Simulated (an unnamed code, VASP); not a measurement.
## One calculation of Zr3S2, two programs

INCAR

```
  ALGO = Normal
  EDIFF = 1E-6
  ENCUT = 520
  GGA = PE
  ISIF = 2
  ISMEAR = 0
  ISPIN = 2
  LASPH = True
  LCHARG = False
  LMAXMIX = 4
  LORBIT = 11
  LREAL = False
  LWAVE = False
  MAGMOM = 1 1 1 0 0
  NBANDS = 36
  NELM = 150
  PREC = Accurate
  SIGMA = 0.1
```

KPOINTS

```
k-points
0
Gamma
  6 6 6
```

POSCAR

```
Zr3S2
1.0
   -1.7875145863      1.7875145863      7.6341037386
    1.7875145863     -1.7875145863      7.6341037386
    1.7875145863      1.7875145863     -7.6341037386
Zr S
3 2
Direct
    0.6275244461      0.6275244461      0.0000000000
    0.3724755539      0.3724755539      0.0000000000
    0.0000000000      0.0000000000      0.0000000000
    0.1757547379      0.1757547379      0.0000000000
    0.8242452621      0.8242452621      0.0000000000
```

Input for the unnamed code:

```yaml
crystal:
  lattice:
    - [-1.7875145863, 1.7875145863, 7.6341037386]
    - [1.7875145863, -1.7875145863, 7.6341037386]
    - [1.7875145863, 1.7875145863, -7.6341037386]
  atoms:
    - { symbol: Zr, position: [0.6275244461, 0.6275244461, 0.0], spin: 1.0 }
    - { symbol: Zr, position: [0.3724755539, 0.3724755539, 0.0], spin: 1.0 }
    - { symbol: Zr, position: [0.0, 0.0, 0.0], spin: 1.0 }
    - { symbol: S, position: [0.1757547379, 0.1757547379, 0.0] }
    - { symbol: S, position: [0.8242452621, 0.8242452621, 0.0] }
basis:
  ecutwfc: 420
kpoints:
  mp_grid: { grid: [6, 6, 6] }
hamiltonian:
  xc: pbe
scf:
  occupations: { method: gaussian, width: 0.1 }
  lower_state_search: "off"
output:
  forces: true
  stress: true
  eigenvalues: true
  populations: true
magnetization:
  spin_polarized: true
```

Alike in both runs: task single point; functional PBE; k mesh 6 × 6 × 6; occupations gaussian, width 0.1 eV; collinear spin.

|  | VASP | unnamed code |
| --- | --- | --- |
| version | VASP 6.6.1 | unnamed code |
| potentials or method | VASP PAW PBE potentials, release 64 (Zr_sv, S) | scalar-relativistic, plane waves, PAW |
| plane-wave cutoff (eV) | 520 | 420 |
| valence electrons in the cell | 48 | 48 |

The unnamed code gave:

| Quantity | Value |
| --- | --- |
| gap on the k mesh at the Fermi level (eV) | none |
| pressure (GPa) | -0.3 |
| traceless stress, the component that is largest in VASP (GPa) | 0.23 |
| rms of the force components (eV/Å) | 0.012 |
| net moment per atom (μB) | 0.00 |

Problem. Estimate VASP's values.

Solution. gap on the k mesh at the Fermi level (eV): none; pressure (GPa): -0.3; traceless stress, the component that is largest in VASP (GPa): 0.24; rms of the force components (eV/Å): 0.015; net moment per atom (μB): 0.00.

Atom by atom the forces differ by 0.004 eV/Å (rms over components). A gap of «none» marks a metal or a gap that the smearing closes. The unnamed code's warnings: seeded moment not kept.

The k mesh is coarse, so the values compare programs but aren't converged.

Run times:

- unnamed code: 8.6 s of wall time on 1 thread of an Intel Xeon 6975P-C (Granite Rapids), started by `dft run input.yaml --threads 1 --pin off --max-ram 2560MiB --backend cpu --events-out ev --progress --plain --runs-dir out`.

Each run was timed once on a shared host, so it is rough. A run may also have computed things that aren't shown. The unnamed code was a development build.
